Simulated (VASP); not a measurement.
Input of a VASP 6.6.1 run:

File INCAR:

```
ALGO = Normal ; EDIFF = 1E-6
ENCUT = 400 ; GGA = PS
GGA_COMPAT = False ; ISIF = 2
ISMEAR = -1 ; LASPH = True
LCHARG = True ; LELF = True
LREAL = False ; LVHAR = True
LWAVE = False ; NBANDS = 36
NELM = 120 ; PREC = Accurate
SIGMA = 0.05
```

Contents of KPOINTS:

```
k-points
0
Gamma
  6 6 3
```

File POSCAR:

```
GaSb
1.0
    3.0566970000     -3.0566970000      0.0000000000
    0.0000000000      3.0566970000     -3.0566970000
    6.0999529980      6.0999529980      6.0999529980
Ga Sb
3 3
Direct
    0.0000000000      0.0000000000      0.9998060000
    0.3333330000      0.6666670000      0.3331390000
    0.6666670000      0.3333330000      0.6664720000
    0.0000000000      0.0000000000      0.2501940000
    0.3333330000      0.6666670000      0.5835280000
    0.6666670000      0.3333330000      0.9168610000
```

Potentials or basis: VASP PAW PBE potentials, release 64 (Ga_d, Sb).

Launch:

```sh
$ cat potpaw_PBE.64/Ga_d/POTCAR potpaw_PBE.64/Sb/POTCAR > POTCAR
$ mpirun -np 1 vasp_std > vasp.out
```

Task: Predict the largest force.

Result: 0.006 eV/Å.

Task: Predict the pressure.

Result: 0.0 GPa.

Forces in eV/Å, atoms in the order of the input:
```
Ga   0.004  0.004  0.004
Ga   0.004  0.004  0.004
Ga   0.004  0.004  0.004
Sb  -0.004 -0.004 -0.004
Sb  -0.004 -0.004 -0.004
Sb  -0.004 -0.004 -0.004
```

Caveat: the PAW data sets were made with another functional, which shifts forces and pressure a little.

Run time: the PBEsol single point behind this (6 atoms in its input) took 62 s (wall time) on one MPI rank of Intel Xeon 8481C. The host was shared, so the time is rough.
